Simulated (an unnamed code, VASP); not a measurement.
One calculation of YN, two programs

Contents of INCAR:

```
ALGO = Normal
EDIFF = 1E-6
ENCUT = 600
GGA = PE
GGA_COMPAT = False
ISIF = 2
ISMEAR = -1
LASPH = True
LCHARG = False
LREAL = False
LWAVE = False
NBANDS = 15
NELM = 120
PREC = Accurate
SIGMA = 0.02
```

Contents of KPOINTS:

```
k-points
0
Gamma
  8 8 8
```

The input POSCAR:

```
YN
1.0
    0.0000000000      2.5283729990      2.5283729990
    2.5283729990      0.0000000000      2.5283729990
    2.5283729990      2.5283729990      0.0000000000
Y N
1 1
Direct
    0.0000000000      0.0000000000      0.0000000000
    0.2500000000      0.2500000000      0.2500000000
```

Input for the unnamed code:

```yaml
crystal:
  lattice:
    - [0.0, 2.528372999, 2.528372999]
    - [2.528372999, 0.0, 2.528372999]
    - [2.528372999, 2.528372999, 0.0]
  atoms:
    - { symbol: "Y", position: [0.0, 0.0, 0.0] }
    - { symbol: "N", position: [0.25, 0.25, 0.25] }
kpoints:
  mp_grid: { grid: [8, 8, 8] }
  band_path:
    path:
      - [0.0, 0.0, 0.0]
      - [-0.5, -0.5, 0.0]
      - [-0.375, -0.375, 0.25]
      - [-0.375, 0.0, 0.375]
      - [0.0, 0.0, 0.5]
      - [-0.5, -0.25, 0.25]
    npoints: 1
hamiltonian:
  xc: pbe
scf:
  occupations: { method: fermi_dirac, width: 0.02 }
  n_extra_bands: 4
output:
  forces: true
  stress: true
  eigenvalues: true
```

Change from the starting cell: hydrostatic strain -4.0%.

Alike in both runs: task single point; functional PBE; k mesh 8 × 8 × 8; occupations fermi-dirac, width 0.02 eV; no spin polarisation.

|  | VASP | unnamed code |
| --- | --- | --- |
| version | VASP 6.6.1 | unnamed code |
| potentials or method | VASP PAW PBE potentials, release 64 (Y_sv, N) | plane waves, PAW |
| plane-wave cutoff (eV) | 600 | 420 |
| valence electrons in the cell | 16 | 16 |

|  | VASP | unnamed code | unnamed code less VASP |
| --- | --- | --- | --- |
| gap on the k mesh at the Fermi level (eV) | 2.30 | 2.31 | +0.004 |
| pressure (GPa) | 18.2 | 18.5 | +0.30 |

The functional is the same, so the differences come from potentials, cutoffs and numerics.
